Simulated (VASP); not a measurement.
# CsCaH3 (P4/mmm) in VASP: further runs, part 2 of 2

VASP 6.6.1.

### 3 Single point, LDA

INCAR

```
ALGO = Normal ; EDIFF = 1E-7
ENCUT = 520 ; ISIF = 2
ISMEAR = 0 ; LASPH = True
LCHARG = False ; LREAL = False
LWAVE = False ; NBANDS = 19
NELM = 80 ; PREC = Accurate
SIGMA = 0.05
```

KPOINTS

```
k-points
0
Gamma
  6 6 6
```

POSCAR

```
CsCaH3
1.0
    4.0369778135      0.0000000000      0.0000000000
    0.0000000000      4.0369778135      0.0000000000
    0.0000000000      0.0000000000      6.0554667203
Cs Ca H
1 1 3
Direct
    0.0000000000      0.0000000000      0.0000000000
    0.5000000000      0.5000000000      0.5000000000
    0.5000000000      0.0000000000      0.5000000000
    0.0000000000      0.5000000000      0.5000000000
    0.5000000000      0.5000000000      0.0000000000
```

Potentials or basis: VASP PAW LDA potentials, release 64 (Cs_sv, Ca_sv, H).

The run is started by

```
cat potpaw_LDA.64/Cs_sv/POTCAR potpaw_LDA.64/Ca_sv/POTCAR potpaw_LDA.64/H/POTCAR > POTCAR
mpirun -np 1 vasp_std > vasp.out
```

OUTCAR:

```text
EDIFF = 1E-7
   ENCUT = 520
   ISIF = 2
   ISMEAR = 0
   LASPH = True
   LREAL = False
   NELM = 80
   PREC = Accurate

 ion  position               nearest neighbor table
   1  0.000  0.000  0.000-
   2  0.500  0.500  0.500-   3 2.02   4 2.02   3 2.02   4 2.02
   3  0.500  0.000  0.500-   2 2.02   2 2.02
   4  0.000  0.500  0.500-   2 2.02   2 2.02
   5  0.500  0.500  0.000-

  LATTYP: Found a simple tetragonal cell.
 ALAT       =     4.0369778135
 C/A-ratio  =     1.5000000000

  Lattice vectors:

 A1 = (   4.0369778135,   0.0000000000,   0.0000000000)
 A2 = (   0.0000000000,   4.0369778135,   0.0000000000)
 A3 = (   0.0000000000,   0.0000000000,   6.0554667203)

Analysis of symmetry for initial positions (statically):
=====================================================================
 Subroutine PRICEL returns:
 Original cell was already a primitive cell.

 Routine SETGRP: Setting up the symmetry group for a
 simple tetragonal supercell.

 Subroutine GETGRP returns: Found 16 space group operations
 (whereof 16 operations were pure point group operations)
 out of a pool of 16 trial point group operations.

The static configuration has the point symmetry D_4h.

Analysis of symmetry for dynamics (positions and initial velocities):
=====================================================================
 Subroutine PRICEL returns:
 Original cell was already a primitive cell.

 Routine SETGRP: Setting up the symmetry group for a
 simple tetragonal supercell.

 Subroutine GETGRP returns: Found 16 space group operations
 (whereof 16 operations were pure point group operations)
 out of a pool of 16 trial point group operations.

The dynamic configuration has the point symmetry D_4h.

 Subroutine INISYM returns: Found 16 space group operations
 (whereof 16 operations are pure point group operations),
 and found     1 'primitive' translations

----------------------------------------------------------------------------------------

                                     Primitive cell

  volume of cell :      98.6871

  direct lattice vectors                    reciprocal lattice vectors
     4.036977814  0.000000000  0.000000000     0.247710056  0.000000000  0.000000000
     0.000000000  4.036977814  0.000000000     0.000000000  0.247710056  0.000000000
     0.000000000  0.000000000  6.055466720     0.000000000  0.000000000  0.165140037

  length of vectors
     4.036977814  4.036977814  6.055466720     0.247710056  0.247710056  0.165140037

  position of ions in fractional coordinates (direct lattice)
     0.000000000  0.000000000  0.000000000
     0.500000000  0.500000000  0.500000000
     0.500000000  0.000000000  0.500000000
     0.000000000  0.500000000  0.500000000
     0.500000000  0.500000000  0.000000000

  ion indices of the primitive-cell ions
   primitive index   ion index
                 1           1
                 2           2
                 3           3
                 4           4
                 5           5

----------------------------------------------------------------------------------------

 KPOINTS: k-points

Automatic generation of k-mesh.
 Grid dimensions read from file:
 generate k-points for:    6    6    6

 Generating k-lattice:

  Cartesian coordinates                     Fractional coordinates (reciprocal lattice)
     0.041285009  0.000000000  0.000000000     0.166666667  0.000000000  0.000000000
     0.000000000  0.041285009  0.000000000     0.000000000  0.166666667  0.000000000
     0.000000000  0.000000000  0.027523340     0.000000000  0.000000000  0.166666667

  Length of vectors
     0.041285009  0.041285009  0.027523340

  Shift w.r.t. Gamma in fractional coordinates (k-lattice)
     0.000000000  0.000000000  0.000000000

 Subroutine IBZKPT returns following result:
 ===========================================

 Found     40 irreducible k-points:

 Following reciprocal coordinates:
            Coordinates               Weight
  0.000000  0.000000  0.000000      1.000000
  0.166667  0.000000  0.000000      4.000000
  0.333333  0.000000  0.000000      4.000000
  0.500000  0.000000  0.000000      2.000000
  0.166667  0.166667  0.000000      4.000000
  0.333333  0.166667  0.000000      8.000000
[... 16 lines left out ...]
  0.333333  0.000000  0.333333      8.000000
  0.500000  0.000000  0.333333      4.000000
 [... further k-points ...]
   k-points           NKPTS =     40   k-points in BZ     NKDIM =     40   number of bands    NBANDS=     19
   number of dos      NEDOS =    301   number of ions     NIONS =      5
   total plane-waves  NPLWV =  43200
   dimension x,y,z NGX =    30 NGY =   30 NGZ =   48
   dimension x,y,z NGXF=    60 NGYF=   60 NGZF=   96
   ions per type =               1   1   3
   NGX,Y,Z   is equivalent  to a cutoff of  12.35, 12.35, 13.18 a.u.
   NGXF,Y,Z  is equivalent  to a cutoff of  24.71, 24.71, 26.36 a.u.
 SYSTEM =  unknown system
   PREC   = accura    normal or accurate (medium, high low for compatibility)
   ISTART =      0    job   : 0-new  1-cont  2-samecut
   ICHARG =      2    charge: 1-file 2-atom 10-const
   ISPIN  =      1    spin polarized calculation?
   LNONCOLLINEAR =      F non collinear calculations
   LSORBIT =      F    spin-orbit coupling
   LASPH  =      T    aspherical Exc in radial PAW
   ENCUT  =  520.0 eV  38.22 Ry    6.18 a.u.   7.51  7.51 11.26*2*pi/ulx,y,z
   NELM   =     80;   NELMIN=  2; NELMDL= -5     # of ELM steps
   EDIFF  = 0.1E-06   stopping-criterion for ELM
   LREAL  =      F    real-space projection
   EDIFFG = 0.1E-05   stopping-criterion for IOM
   NSW    =      0    number of steps for IOM
   IBRION =     -1    ionic relax: 0-MD 1-quasi-New 2-CG
   NFREE  =      0    steps in history (QN), initial steepest desc. (CG)
   ISIF   =      2    stress and relaxation
   ISYM   =      2    0-nonsym 1-usesym 2-fastsym
   POTIM  = 0.5000    time-step for ionic-motion
   TEBEG  =    0.0;   TEEND  =   0.0 temperature during run
   PSTRESS=    0.0 pullay stress
   NELECT =      22.0000    total number of electrons
   NUPDOWN=      -1.0000    fix difference up-down
   EMIN   =  10.00;   EMAX   =-10.00  energy-range for DOS
   EFERMI =   0.00;   METHOD = LEGACY
   ISMEAR =     0;   SIGMA  =   0.05  broadening in eV -4-tet -1-fermi 0-gaus
   EFERMI_NEDOS =   21; number of points for ismear=-14 and -15
   IALGO  =     38    algorithm
   IMIX   =      4    mixing-type and parameters
     AMIX     =   0.40;   BMIX     =  1.00
     AMIX_MAG =   1.60;   BMIX_MAG =  1.00
  volume/ion in A,a.u.               =      19.74       133.19
  Fermi-wavevector in a.u.,A,eV,Ry     =   0.992649  1.875834 13.406522  0.985352
  Thomas-Fermi vector in A             =   2.124475
   LORBIT       =      0    0 simple, 1 ext, 2 COOP (PROOUT), +10 PAW based schemes
   GGA     = CA    functional components
   LHFCALC =     F    Hartree Fock is set to
   AEXX    =    0.0000 exact exchange contribution
   IVDW    =     0    specifies the selected vdW correction
   LEPSILON=     F    determine dielectric tensor
   LRPA    =     F    only Hartree local field effects (RPA)
 non-spin polarized calculation
 Gauss-broadening in eV      SIGMA  =   0.05
  energy-cutoff  :      520.00
  volume of cell :       98.69
 maximum number of plane-waves:      2695
   NGX = 15   NGY = 15   NGZ = 23

 number of electron      22.0000002 magnetization

 Free energy of the ion-electron system (eV)
  ---------------------------------------------------
  ext. energy  EPLUGINS =         0.00000000
  ---------------------------------------------------
  free energy    TOTEN  =       -14.81804733 eV

  energy without entropy =      -14.81804733  energy(sigma->0) =      -14.81804733

 E-fermi :   0.6630     XC(G=0):  -8.3061

 val. band max:        0.4025272266   @ k =   0.5000   0.0000   0.5000
 cond. band min:       2.2176949896   @ k =   0.5000   0.5000   0.0000
 fundamental gap:      1.8151677630
 Fermi energy:         0.6629784319

 k-point     1 :       0.0000    0.0000    0.0000
  band No.  band energies     occupation
      1     -38.7185      2.00000
      2     -20.7399      2.00000
      3     -20.2069      2.00000
      4     -19.9678      2.00000
      5     -19.9678      2.00000
      6      -7.7484      2.00000
[... 505 lines left out ...]
      6      -8.3007      2.00000
[... 11 lines left out ...]
     18       6.4669      0.00000
     19       7.1599      0.00000

 [... further k-points ...]

------------------------ aborting loop because EDIFF is reached ----------------------------------------

  FORCE on cell =-STRESS in cart. coord.  units (eV):
  Direction    XX          YY          ZZ          XY          YZ          ZX
  --------------------------------------------------------------------------------------
  -------------------------------------------------------------------------------------
  Total        4.0286335      4.0286335     -3.5592740      0.0000000     -0.0000000      0.0000000
  in kB       65.4045543     65.4045543    -57.7845389      0.0000000     -0.0000000      0.0000000
  external PRESSURE =      24.3415232 kB  Pullay stress =       0.0000000 kB

 VOLUME and BASIS-vectors are now :
 -----------------------------------------------------------------------------
  energy-cutoff  :      520.00
  volume of cell :       98.69
      direct lattice vectors                 reciprocal lattice vectors
     4.036977814  0.000000000  0.000000000     0.247710056  0.000000000  0.000000000
     0.000000000  4.036977814  0.000000000     0.000000000  0.247710056  0.000000000
     0.000000000  0.000000000  6.055466720     0.000000000  0.000000000  0.165140037

 POSITION                                       TOTAL-FORCE (eV/Angst)
 -----------------------------------------------------------------------------------
      0.00000      0.00000      0.00000         0.000000      0.000000      0.000000
      2.01849      2.01849      3.02773         0.000000      0.000000      0.000000
      2.01849      0.00000      3.02773         0.000000      0.000000      0.000000
      0.00000      2.01849      3.02773         0.000000      0.000000      0.000000
      2.01849      2.01849      0.00000         0.000000      0.000000      0.000000
 -----------------------------------------------------------------------------------
    total drift:                                0.000000      0.000000      0.000000

  FREE ENERGIE OF THE ION-ELECTRON SYSTEM (eV)
  ---------------------------------------------------
  free  energy   TOTEN  =       -14.8180473276 eV

  energy  without entropy=      -14.8180473276  energy(sigma->0) =      -14.81804733
```

stdout:

```text
POSCAR found type information on POSCAR CsCaH
 POSCAR found :  3 types and       5 ions
 scaLAPACK will be used
 LDA part: xc-table for (Slater(with rela. corr.)+CA(PZ))
 , standard interpolation
 POSCAR, INCAR and KPOINTS ok, starting setup
 FFT: planning ... GRIDC
 FFT: planning ... GRID_SOFT
 FFT: planning ... GRID
 WAVECAR not read
 entering main loop
```

Wall time 32 s (1 thread of Intel Xeon 6975P-C (Granite Rapids), shared host); peak memory 0.21 GiB.

Results:

```
Free energy            : -14.8180 eV
Pressure               : 2.4 GPa
Band gap on the k mesh : 1.82 eV (least direct gap 2.05 eV)
```

Stress tensor (GPa, compression positive):
```
 6.54  0.00  0.00
 0.00  6.54  0.00
 0.00  0.00 -5.78
```

Caveat: the stress differs along the axes, from -6 to 7 GPa; spin-orbit coupling is left out, which moves the levels of the heavy elements.

### 4 Single point, LDA

INCAR

```
PREC = Accurate
ENCUT = 520
EDIFF = 1E-6
ISMEAR = 0
SIGMA = 0.05
LREAL = False
LASPH = True
NELM = 60
ALGO = Normal
ISIF = 2
LWAVE = False
LCHARG = False
GGA = CA
NBANDS = 19
```

KPOINTS

```
Automatic mesh
0
Gamma
  6 6 6
```

Changes to POSCAR since step 3:

```diff
@@ -2,5 +2,5 @@
 1.0
-    4.0369778135      0.0000000000      0.0000000000
-    0.0000000000      4.0369778135      0.0000000000
-    0.0000000000      0.0000000000      6.0554667203
+    5.1873670335      0.0000000000      0.0000000000
+    0.0000000000      5.1873670335      0.0000000000
+    0.0000000000      0.0000000000      3.6674684927
 Cs Ca H
```

Potentials or basis: VASP PAW LDA potentials, release 64 (Cs_sv, Ca_sv, H).

The run is started by

```
cat potpaw_LDA.64/Cs_sv/POTCAR potpaw_LDA.64/Ca_sv/POTCAR potpaw_LDA.64/H/POTCAR > POTCAR
mpirun -np 1 vasp_std > vasp.out
```

OUTCAR:

```text
PREC = Accurate
   ENCUT = 520
   EDIFF = 1E-6
   ISMEAR = 0
   LREAL = False
   LASPH = True
   NELM = 60
   ISIF = 2
   GGA = CA

 ion  position               nearest neighbor table
   1  0.000  0.000  0.000-
   2  0.500  0.500  0.500-   5 1.83   5 1.83
   3  0.500  0.000  0.500-
   4  0.000  0.500  0.500-
   5  0.500  0.500  0.000-   2 1.83   2 1.83

  LATTYP: Found a simple tetragonal cell.
[... 730 lines left out ...]
  Direction    XX          YY          ZZ          XY          YZ          ZX
  --------------------------------------------------------------------------------------
  -------------------------------------------------------------------------------------
  Total       -3.0686180     -3.0686180      8.7415940      0.0000000      0.0000000      0.0000000
  in kB      -49.8187766    -49.8187766    141.9191058      0.0000000      0.0000000      0.0000000
  external PRESSURE =      14.0938509 kB  Pullay stress =       0.0000000 kB

 VOLUME and BASIS-vectors are now :
 -----------------------------------------------------------------------------
  energy-cutoff  :      520.00
  volume of cell :       98.69
      direct lattice vectors                 reciprocal lattice vectors
     5.187367034  0.000000000  0.000000000     0.192776026  0.000000000  0.000000000
     0.000000000  5.187367034  0.000000000     0.000000000  0.192776026  0.000000000
     0.000000000  0.000000000  3.667468493     0.000000000  0.000000000  0.272667646

 POSITION                                       TOTAL-FORCE (eV/Angst)
 -----------------------------------------------------------------------------------
      0.00000      0.00000      0.00000         0.000000      0.000000      0.000000
      2.59368      2.59368      1.83373         0.000000      0.000000      0.000000
      2.59368      0.00000      1.83373         0.000000      0.000000      0.000000
      0.00000      2.59368      1.83373         0.000000      0.000000      0.000000
      2.59368      2.59368      0.00000         0.000000      0.000000      0.000000
 -----------------------------------------------------------------------------------
    total drift:                               -0.000000      0.000000     -0.000000

  FREE ENERGIE OF THE ION-ELECTRON SYSTEM (eV)
  ---------------------------------------------------
  free  energy   TOTEN  =       -14.7267195265 eV

  energy  without entropy=      -14.7267195265  energy(sigma->0) =      -14.72671953
```

stdout:

```text
POSCAR found type information on POSCAR CsCaH
 POSCAR found :  3 types and       5 ions
 scaLAPACK will be used
 LDA part: xc-table for (Slater(with rela. corr.)+CA(PZ))
 , standard interpolation
 POSCAR, INCAR and KPOINTS ok, starting setup
 FFT: planning ... GRIDC
 FFT: planning ... GRID_SOFT
 FFT: planning ... GRID
 WAVECAR not read
 entering main loop
```

Wall time 44 s (1 thread of Intel Xeon 8481C, shared host); peak memory 0.22 GiB.

What came out:

```
Free energy            : -14.7267 eV
Pressure               : 1.4 GPa
Band gap on the k mesh : 2.44 eV
```

Caveat: the stress differs along the axes, from -5 to 14 GPa; spin-orbit coupling is left out, which moves the levels of the heavy elements.

### 5 The runs side by side

| cell | gap on the mesh (eV) | pressure (GPa) |
| --- | --- | --- |
| a = 4.477, b = 4.477, c = 4.924 Å, 5 atoms | 2.61 | -2.1 |
| a = 4.037, b = 4.037, c = 6.055 Å, 5 atoms | 1.82 | 2.4 |
| a = 5.187, b = 5.187, c = 3.667 Å, 5 atoms | 2.44 | 1.4 |

Alike in all rows: task single point; level LDA; potentials or basis VASP PAW LDA potentials, release 64 (Cs_sv, Ca_sv, H); no spin polarisation; k mesh 6 × 6 × 6; cutoff (eV) 520; smearing gaussian 0.05 eV.

Caveats: spin-orbit coupling is left out, which moves the levels of the heavy elements; the stress differs along the axes, from -6 to 7 GPa (at least some runs); the stress differs along the axes, from -5 to 14 GPa (at least some runs).

Absolute energies hang on the potentials; compare differences alone.
